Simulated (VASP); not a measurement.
Here is a VASP 6.6.1 calculation.

The input INCAR:

```
SYSTEM = CsH
PREC     = Accurate       ! precision mode
ENCUT    = 500            ! plane-wave cutoff, eV
EDIFF    = 1E-6           ! SCF threshold, eV
ISMEAR   = 0              ! smearing method
SIGMA    = 0.1            ! smearing width, eV
LREAL    = .FALSE.        ! projectors in reciprocal space
LASPH    = .TRUE.         ! aspherical terms in the spheres
NELM     = 120            ! most SCF steps
ALGO     = Normal         ! electronic algorithm
ISIF     = 2              ! what is computed and relaxed
LWAVE    = .FALSE.        ! write WAVECAR
LCHARG   = .FALSE.        ! write CHGCAR
GGA      = CA             ! functional
NBANDS   = 12             ! bands
GGA_COMPAT= .FALSE.
```

KPOINTS

```
regular mesh
0
G
  6 6 6
  0 0 0
```

The input POSCAR:

```
CsH
1.0
    3.8184085400      0.0000000000      0.0000000000
    0.0000000000      3.8184085400      0.0000000000
    0.0000000000      0.0000000000      3.8184085400
Cs H
1 1
Direct
    0.0000000000      0.0000000000      0.0000000000
    0.5000000000      0.5000000000      0.5000000000
```

Potentials or basis: VASP PAW LDA potentials, release 64 (Cs_sv, H).

Command:

```sh
$ cat potpaw_LDA.64/Cs_sv/POTCAR potpaw_LDA.64/H/POTCAR > POTCAR
$ mpirun -np 1 vasp_std > vasp.out
```

(1) Estimate the pressure.

(2) Estimate the band gap on the k mesh.

Results:

(1) -1.9 GPa.

(2) 2.27 eV (least direct gap 2.44 eV).

Caveat: spin-orbit coupling is left out, which moves the levels of the heavy elements.

The LDA single point behind this (2 atoms in its input) took 9.6 s of wall time on one MPI rank of Intel Xeon (Emerald Rapids). The host was shared with other jobs, which can slow a run.
